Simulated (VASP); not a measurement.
# Ga4AsP3 (P-4m2) in VASP: further runs

Runs on Ga4AsP3. Level: PBE. Tasks: single point.

Everything below comes from runs of VASP 6.6.1. Logs are shortened: lines on timing, memory, paths and dates and some standing lists are left out, and cuts for length are marked.

## Step 1: The cell of the first run

Symmetry: P-4m2, No. 115, tetragonal system. Conventional cell: a = 3.824 Å, b = 3.824 Å, c = 10.816 Å, α = 90.00°, β = 90.00°, γ = 90.00°. Within 3.1 Å of Ga (site symmetry 2mm) lie 2 P at 2.34 Å and 2 As at 2.34 Å. Ga (site symmetry 2mm) has 4 P at 2.34 Å within 3.1 Å. Within 3.1 Å of P (site symmetry -4m2) lie 4 Ga at 2.34 Å. P (site symmetry 2mm) has 4 Ga at 2.34 Å within 3.1 Å. Within 3.1 Å of As (site symmetry -4m2) lie 4 Ga at 2.34 Å.

## Step 2: Single point, PBE

INCAR reads:

```
PREC     = Accurate       # precision mode
ENCUT    = 520            # plane-wave cutoff, eV
EDIFF    = 1E-7           # SCF threshold, eV
ISMEAR   = 0              # smearing method
SIGMA    = 0.1            # smearing width, eV
LREAL    = False          # projectors in reciprocal space
LASPH    = True           # aspherical terms in the spheres
NELM     = 60             # most SCF steps
ALGO     = Normal         # electronic algorithm
ISIF     = 2              # what is computed and relaxed
LWAVE    = False          # write WAVECAR
LCHARG   = False          # write CHGCAR
GGA      = PE             # functional
NBANDS   = 46             # bands
```

KPOINTS reads:

```
Automatic mesh
0
Gamma
  4 4 2
```

POSCAR reads:

```
Ga4AsP3
1.0
    3.8240508600      0.0000000000      0.0000000000
    0.0000000000      3.8240508600      0.0000000000
    0.0000000000      0.0000000000     10.8160491800
Ga P As
4 3 1
Direct
    0.5000000000      0.0000000000      0.6250000000
    0.0000000000      0.5000000000      0.8750000000
    0.5000000000      0.0000000000      0.1250000000
    0.0000000000      0.5000000000      0.3750000000
    0.0000000000      0.0000000000      0.0000000000
    0.5000000000      0.5000000000      0.2500000000
    0.5000000000      0.5000000000      0.7500000000
    0.0000000000      0.0000000000      0.5000000000
```

Potentials or basis: VASP PAW PBE potentials, release 64 (Ga_d, P, As).

On the command line:

```
cat potpaw_PBE.64/Ga_d/POTCAR potpaw_PBE.64/P/POTCAR potpaw_PBE.64/As/POTCAR > POTCAR
mpirun -np 1 vasp_std > vasp.out
```

OUTCAR:

```text
PREC = Accurate
   ENCUT = 520
   EDIFF = 1E-7
   ISMEAR = 0
   LREAL = False
   LASPH = True
   NELM = 60
   ISIF = 2
   GGA = PE

 ion  position               nearest neighbor table
   1  0.500  0.000  0.625-   7 2.34   8 2.34   7 2.34   8 2.34
   2  0.000  0.500  0.875-   5 2.34   7 2.34   5 2.34   7 2.34
   3  0.500  0.000  0.125-   5 2.34   6 2.34   6 2.34   5 2.34
   4  0.000  0.500  0.375-   6 2.34   8 2.34   8 2.34   6 2.34
   5  0.000  0.000  0.000-   2 2.34   3 2.34   2 2.34   3 2.34
   6  0.500  0.500  0.250-   3 2.34   4 2.34   3 2.34   4 2.34
   7  0.500  0.500  0.750-   1 2.34   2 2.34   1 2.34   2 2.34
   8  0.000  0.000  0.500-   1 2.34   4 2.34   4 2.34   1 2.34

  LATTYP: Found a simple tetragonal cell.
 ALAT       =     3.8240508600
 C/A-ratio  =     2.8284271251

  Lattice vectors:

 A1 = (   3.8240508600,   0.0000000000,   0.0000000000)
 A2 = (   0.0000000000,   3.8240508600,   0.0000000000)
 A3 = (   0.0000000000,   0.0000000000,  10.8160491800)

Analysis of symmetry for initial positions (statically):
=====================================================================
 Subroutine PRICEL returns:
 Original cell was already a primitive cell.

 Routine SETGRP: Setting up the symmetry group for a
 simple tetragonal supercell.

 Subroutine GETGRP returns: Found  8 space group operations
 (whereof  8 operations were pure point group operations)
 out of a pool of 16 trial point group operations.

The static configuration has the point symmetry D_2d.

Analysis of symmetry for dynamics (positions and initial velocities):
=====================================================================
 Subroutine PRICEL returns:
 Original cell was already a primitive cell.

 Routine SETGRP: Setting up the symmetry group for a
 simple tetragonal supercell.

 Subroutine GETGRP returns: Found  8 space group operations
 (whereof  8 operations were pure point group operations)
 out of a pool of 16 trial point group operations.

The dynamic configuration has the point symmetry D_2d.

 Subroutine INISYM returns: Found  8 space group operations
 (whereof  8 operations are pure point group operations),
 and found     1 'primitive' translations

[... 93 lines left out ...]
   EDIFF  = 0.1E-06   stopping-criterion for ELM
   LREAL  =      F    real-space projection
   EDIFFG = 0.1E-05   stopping-criterion for IOM
   NSW    =      0    number of steps for IOM
   IBRION =     -1    ionic relax: 0-MD 1-quasi-New 2-CG
   NFREE  =      0    steps in history (QN), initial steepest desc. (CG)
   ISIF   =      2    stress and relaxation
   ISYM   =      2    0-nonsym 1-usesym 2-fastsym
   POTIM  = 0.5000    time-step for ionic-motion
   TEBEG  =    0.0;   TEEND  =   0.0 temperature during run
   PSTRESS=    0.0 pullay stress
   NELECT =      72.0000    total number of electrons
   NUPDOWN=      -1.0000    fix difference up-down
   EMIN   =  10.00;   EMAX   =-10.00  energy-range for DOS
   EFERMI =   0.00;   METHOD = LEGACY
   ISMEAR =     0;   SIGMA  =   0.10  broadening in eV -4-tet -1-fermi 0-gaus
   EFERMI_NEDOS =   21; number of points for ismear=-14 and -15
   IALGO  =     38    algorithm
   IMIX   =      4    mixing-type and parameters
     AMIX     =   0.40;   BMIX     =  1.00
     AMIX_MAG =   1.60;   BMIX_MAG =  1.00
  volume/ion in A,a.u.               =      19.77       133.42
  Fermi-wavevector in a.u.,A,eV,Ry     =   1.259352  2.379829 21.578384  1.585967
  Thomas-Fermi vector in A             =   2.392916
   LORBIT       =      0    0 simple, 1 ext, 2 COOP (PROOUT), +10 PAW based schemes
   GGA     = PE    functional components
   LHFCALC =     F    Hartree Fock is set to
   AEXX    =    0.0000 exact exchange contribution
   IVDW    =     0    specifies the selected vdW correction
   LEPSILON=     F    determine dielectric tensor
   LRPA    =     F    only Hartree local field effects (RPA)
 non-spin polarized calculation
 Gauss-broadening in eV      SIGMA  =   0.10
  energy-cutoff  :      520.00
  volume of cell :      158.17
 maximum number of plane-waves:      4281
   NGX = 15   NGY = 15   NGZ = 41

 number of electron      72.0000097 magnetization

 Free energy of the ion-electron system (eV)
  ---------------------------------------------------
  ext. energy  EPLUGINS =         0.00000000
  ---------------------------------------------------
  free energy    TOTEN  =       -34.99885210 eV

  energy without entropy =      -34.99885210  energy(sigma->0) =      -34.99885210

 E-fermi :   5.4719     XC(G=0):  -9.9980

 val. band max:        5.0103282170   @ k =   0.0000   0.0000   0.0000
 cond. band min:       6.4947119359   @ k =   0.0000   0.0000   0.5000
 fundamental gap:      1.4843837189
 Fermi energy:         5.4719387155

 k-point     1 :       0.0000    0.0000    0.0000
  band No.  band energies     occupation
      1      -9.9197      2.00000
      2      -9.8287      2.00000
      3      -9.7748      2.00000
      4      -9.7748      2.00000
      5      -9.7714      2.00000
      6      -9.7299      2.00000
[... 577 lines left out ...]
     45      13.4882      0.00000
     46      13.6394      0.00000

------------------------ aborting loop because EDIFF is reached ----------------------------------------

  FORCE on cell =-STRESS in cart. coord.  units (eV):
  Direction    XX          YY          ZZ          XY          YZ          ZX
  --------------------------------------------------------------------------------------
  -------------------------------------------------------------------------------------
  Total        8.1583107      8.1583107      7.0613950      0.0000000      0.0000000      0.0000000
  in kB       82.6408645     82.6408645     71.5294877      0.0000000      0.0000000      0.0000000
  external PRESSURE =      78.9370723 kB  Pullay stress =       0.0000000 kB

 VOLUME and BASIS-vectors are now :
 -----------------------------------------------------------------------------
  energy-cutoff  :      520.00
  volume of cell :      158.17
      direct lattice vectors                 reciprocal lattice vectors
     3.824050860  0.000000000  0.000000000     0.261502798  0.000000000  0.000000000
     0.000000000  3.824050860  0.000000000     0.000000000  0.261502798  0.000000000
     0.000000000  0.000000000 10.816049180     0.000000000  0.000000000  0.092455201

 POSITION                                       TOTAL-FORCE (eV/Angst)
 -----------------------------------------------------------------------------------
      1.91203      0.00000      6.76003        -0.000000     -0.000000      0.943111
      0.00000      1.91203      9.46404         0.000000     -0.000000      0.011871
      1.91203      0.00000      1.35201        -0.000000      0.000000     -0.011871
      0.00000      1.91203      4.05602         0.000000     -0.000000     -0.943111
      0.00000      0.00000      0.00000        -0.000000     -0.000000      0.000000
      1.91203      1.91203      2.70401        -0.000000      0.000000     -0.060744
      1.91203      1.91203      8.11204        -0.000000      0.000000      0.060744
      0.00000      0.00000      5.40802        -0.000000     -0.000000      0.000000
 -----------------------------------------------------------------------------------
    total drift:                                0.000000      0.000000     -0.000000

  FREE ENERGIE OF THE ION-ELECTRON SYSTEM (eV)
  ---------------------------------------------------
  free  energy   TOTEN  =       -34.9988521007 eV

  energy  without entropy=      -34.9988521007  energy(sigma->0) =      -34.99885210
```

It took 2 min on 1 thread of Intel Xeon 6975P-C (Granite Rapids), shared host; peak memory 0.27 GiB.

Results:

| Quantity | Value |
| --- | --- |
| Free energy | -34.9989 eV |
| Pressure | 7.9 GPa |
| Largest force | 0.943 eV/Å |
| Band gap on the k mesh | 1.48 eV |

Forces in eV/Å, atoms in the order of the input:
```
Ga   0.000  0.000  0.943
Ga   0.000  0.000  0.012
Ga   0.000  0.000 -0.012
Ga   0.000  0.000 -0.943
P    0.000  0.000  0.000
P    0.000  0.000 -0.061
P    0.000  0.000  0.061
As   0.000  0.000  0.000
```

Stress tensor (GPa, compression positive):
```
8.26 0.00 0.00
0.00 8.26 0.00
0.00 0.00 7.15
```

Caveat: the cell stands under pressure.

## Step 3: Single point, PBE

This run uses another cell than the first one, of 21.53 Å³/atom.

INCAR reads:

```
SYSTEM = Ga4AsP3
PREC     = Accurate       ! precision mode
ENCUT    = 520            ! plane-wave cutoff, eV
EDIFF    = 1E-7           ! SCF threshold, eV
ISMEAR   = 0              ! smearing method
SIGMA    = 0.1            ! smearing width, eV
LREAL    = .False.        ! projectors in reciprocal space
LASPH    = .True.         ! aspherical terms in the spheres
NELM     = 100            ! most SCF steps
ALGO     = Normal         ! electronic algorithm
ISIF     = 2              ! what is computed and relaxed
LWAVE    = .False.        ! write WAVECAR
LCHARG   = .False.        ! write CHGCAR
GGA      = PE             ! functional
NBANDS   = 46             ! bands
```

KPOINTS reads:

```
Automatic mesh
0
Gamma
  4 4 2
  0 0 0
```

POSCAR reads:

```
Ga4AsP3
1.0
    3.9485484068      0.0000000000      0.0000000000
    0.0000000000      3.9485484068      0.0000000000
    0.0000000000      0.0000000000     11.0448152304
Ga P As
4 3 1
Direct
    0.5000000000      0.0000000000      0.6316177265
    0.0000000000      0.5000000000      0.8771810954
    0.5000000000      0.0000000000      0.1228189046
    0.0000000000      0.5000000000      0.3683822735
    0.0000000000      0.0000000000      0.0000000000
    0.5000000000      0.5000000000      0.2457507477
    0.5000000000      0.5000000000      0.7542492523
    0.0000000000      0.0000000000      0.5000000000
```

Potentials or basis: VASP PAW PBE potentials, release 64 (Ga_d, P, As).

On the command line:

```
cat potpaw_PBE.64/Ga_d/POTCAR potpaw_PBE.64/P/POTCAR potpaw_PBE.64/As/POTCAR > POTCAR
mpirun -np 1 vasp_std > vasp.out
```

Run time: 2.4 min. Hardware: 1 thread of Intel Xeon 6975P-C (Granite Rapids), shared host; peak memory 0.3 GiB.

Results (log left out):

| Property | Result |
| --- | --- |
| Free energy | -35.4023 eV |
| Pressure | 0.2 GPa |
| Largest force | 0.047 eV/Å |
| Band gap on the k mesh | 1.17 eV |

Forces in eV/Å, atoms in the order of the input:
```
Ga   0.000  0.000  0.047
Ga   0.000  0.000  0.007
Ga   0.000  0.000 -0.007
Ga   0.000  0.000 -0.047
P    0.000  0.000  0.000
P    0.000  0.000 -0.019
P    0.000  0.000  0.019
As   0.000  0.000  0.000
```

Stress tensor (GPa, compression positive):
```
0.23 0.00 0.00
0.00 0.23 0.00
0.00 0.00 0.10
```

Levels at points of the mesh, in eV from the valence-band top:
| k point | band 34 | band 35 | band 36 | band 37 | band 38 | band 39 |
| --- | --- | --- | --- | --- | --- | --- |
| (0.00, 0.00, 0.00) | -0.01 | -0.01 | 0.00 | 1.17 | 1.58 | 1.62 |
| (0.50, 0.00, 0.00) | -1.08 | -1.05 | -0.75 | 1.34 | 1.36 | 2.77 |
| (0.50, 0.50, 0.00) | -2.56 | -2.56 | -2.51 | 1.53 | 1.79 | 1.80 |
| (0.00, 0.00, 0.50) | -0.80 | -0.50 | -0.50 | 1.47 | 1.55 | 2.35 |
| (0.50, 0.00, 0.50) | -1.34 | -1.33 | -0.75 | 2.26 | 2.29 | 2.30 |
| (0.50, 0.50, 0.50) | -2.99 | -2.95 | -2.85 | 2.57 | 2.74 | 2.79 |

A k mesh can miss the band edges.

## Step 4: Single point, PBE

This run uses another cell than the first one, of 21.54 Å³/atom.

INCAR reads:

```
PREC = Accurate
ENCUT = 520
EDIFF = 1E-7
ISMEAR = 0
SIGMA = 0.1
LREAL = F
LASPH = T
NELM = 60
ALGO = Normal
ISIF = 2
LWAVE = F
LCHARG = F
GGA = PE
NBANDS = 46
```

KPOINTS reads:

```
Automatic mesh
0
Gamma
  4 4 2
```

POSCAR reads:

```
Ga4AsP3
1.0
    3.9346742964      0.0000000000      0.0000000000
    0.0000000000      3.9346742964      0.0000000000
    0.0000000000      0.0000000000     11.1296019240
Ga P As
4 3 1
Direct
    0.5000000000      0.0000000000      0.6320364258
    0.0000000000      0.5000000000      0.8774326055
    0.5000000000      0.0000000000      0.1225673945
    0.0000000000      0.5000000000      0.3679635742
    0.0000000000      0.0000000000      0.0000000000
    0.5000000000      0.5000000000      0.2453419962
    0.5000000000      0.5000000000      0.7546580038
    0.0000000000      0.0000000000      0.5000000000
```

On the command line:

```
cat potpaw_PBE.64/Ga_d/POTCAR potpaw_PBE.64/P/POTCAR potpaw_PBE.64/As/POTCAR > POTCAR
mpirun -np 1 vasp_std > vasp.out
```

Wall time 2.9 min (1 thread of Intel Xeon 6975P-C (Granite Rapids), shared host); peak memory 0.3 GiB.

It converged, with:

```
Free energy            : -35.3987 eV
Pressure               : 0.1 GPa
Largest force          : 0.008 eV/Å
Band gap on the k mesh : 1.16 eV
```

Forces in eV/Å, atoms in the order of the input:
```
Ga   0.000  0.000  0.008
Ga   0.000  0.000 -0.002
Ga   0.000  0.000  0.002
Ga   0.000  0.000 -0.008
P    0.000  0.000  0.000
P    0.000  0.000 -0.004
P    0.000  0.000  0.004
As   0.000  0.000  0.000
```

Stress tensor (GPa, compression positive):
```
 0.44  0.00  0.00
 0.00  0.44  0.00
 0.00  0.00 -0.46
```

Levels at points of the mesh, in eV from the valence-band top:
```csv
k point,band 34,band 35,band 36,band 37,band 38,band 39
"(0.00, 0.00, 0.00)",-0.05,0.00,0.00,1.16,1.61,1.66
"(0.50, 0.00, 0.00)",-1.13,-1.11,-0.68,1.33,1.36,2.81
"(0.50, 0.50, 0.00)",-2.60,-2.60,-2.53,1.49,1.76,1.76
"(0.00, 0.00, 0.50)",-0.79,-0.47,-0.47,1.52,1.60,2.37
"(0.50, 0.00, 0.50)",-1.32,-1.30,-0.68,2.27,2.30,2.32
"(0.50, 0.50, 0.50)",-3.00,-2.97,-2.85,2.50,2.68,2.73
```

## Step 5: The runs side by side

| cell | gap on the mesh (eV) | pressure (GPa) | largest force (eV/Å) |
| --- | --- | --- | --- |
| a = 3.824, b = 3.824, c = 10.816 Å, 8 atoms, atomic positions A | 1.48 | 7.9 | 0.94 |
| a = 3.949, b = 3.949, c = 11.045 Å, 8 atoms, atomic positions B | 1.17 | 0.2 | 0.05 |
| a = 3.935, b = 3.935, c = 11.130 Å, 8 atoms, atomic positions C | 1.16 | 0.1 | 0.01 |

Alike in all rows: task single point; level PBE; potentials or basis VASP PAW PBE potentials, release 64 (Ga_d, P, As); no spin polarisation; k mesh 4 × 4 × 2; cutoff (eV) 520; smearing gaussian 0.1 eV.

Caveats: the cell stands under pressure (at least some runs).

Absolute energies hang on the potentials; compare differences alone.
